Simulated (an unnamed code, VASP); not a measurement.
Ti in VASP and in the unnamed code

```
Ti
1.0
     2.90044    0.00000    0.00000
    -1.45022    2.51185    0.00000
     0.00000    0.00000    4.63690
Ti
2
Direct
  0.33333 0.66667 0.25000
  0.66667 0.33333 0.75000
```

Change from the starting cell: strain along c alone, the other axes held, atoms relaxed: +1.0 %.

Alike in both runs: task single point; functional PBEsol; k mesh 24 × 24 × 12; occupations gaussian, width 0.1 eV; no spin polarisation.

|  | VASP | unnamed code |
| --- | --- | --- |
| version | VASP 6.6.1 | unnamed code |
| potentials or method | VASP PAW PBE potentials, release 64 (Ti_sv) | scalar-relativistic, plane waves, PAW |
| plane-wave cutoff (eV) | 520 | 420 |
| valence electrons in the cell | 24 | 24 |

```csv
,VASP,unnamed code,unnamed code less VASP
gap on the k mesh at the Fermi level (eV),none,none,-
pressure (GPa),-1.5,-1.2,+0.35
"traceless stress, the component that is largest in VASP (GPa)",-0.82,-0.83,-0.008
```

VASP's potentials were made for PBE, not for PBEsol. A gap of «none» marks a metal or a gap that the smearing closes. With one functional, cell and mesh, what is left measures potentials, basis and numerics.

Time and hardware:

|  | VASP | unnamed code |
| --- | --- | --- |
| wall time | not given | 7 s |
| run on | 1 core | 1 thread |
| processor | Intel Xeon 8259CL | Intel Xeon 6975P-C (Granite Rapids) |
| launch command | `mpirun -np 1 vasp_std > vasp.out` | `dft run input.yaml --threads 1 --pin off --max-ram 2560MiB --backend cpu --events-out ev --progress --plain --runs-dir out` |

Each time is that of a single run on a shared host, so it is rough. A run may also have computed things that aren't shown. The unnamed code was a development build. These times show the scale of the cost.
